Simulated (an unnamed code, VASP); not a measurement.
# Hg: VASP beside the unnamed code

```
Hg
1.0
     1.74632    1.00824    2.14788
    -1.74632    1.00824    2.14788
     0.00000   -2.01648    2.14788
Hg
1
Direct
  0.00000 0.00000 0.00000
```

Alike in both runs: task single point; functional LDA; k mesh 11 × 11 × 11; occupations gaussian, width 0.6 eV; no spin polarisation.

```csv
,VASP,unnamed code
version,VASP 6.6.1,unnamed code
potentials or method,"VASP PAW LDA potentials, release 64 (Hg), cutoff 520 eV","plane waves (420 eV) with PAW, scalar-relativistic"
valence electrons in the cell,12,20
```

|  | VASP | unnamed code | unnamed code less VASP |
| --- | --- | --- | --- |
| pressure (GPa) | 0.7 | -0.1 | -0.75 |
| traceless stress, the component that is largest in VASP (GPa) | 0.09 | -0.24 | -0.331 |

LDA's correlation is that of Perdew and Zunger in VASP and of Perdew and Wang (1992) in the unnamed code. VASP's potentials hold 12 valence electrons a cell and the unnamed code's 20, so a difference there can come from the potentials and not from the codes.

Neither program's run includes spin-orbit coupling.

How long it took:

- unnamed code: 1.3 s of wall time on 2 threads of an Arm Neoverse V2, started by `dft run input.yaml --threads 2 --pin off --max-ram 5120MiB --backend cpu --events-out ev --progress --plain --runs-dir out`.

Each time is that of a single run on a host shared with other jobs, which can slow it. A run may also have computed things that aren't shown. The unnamed code was a development build.
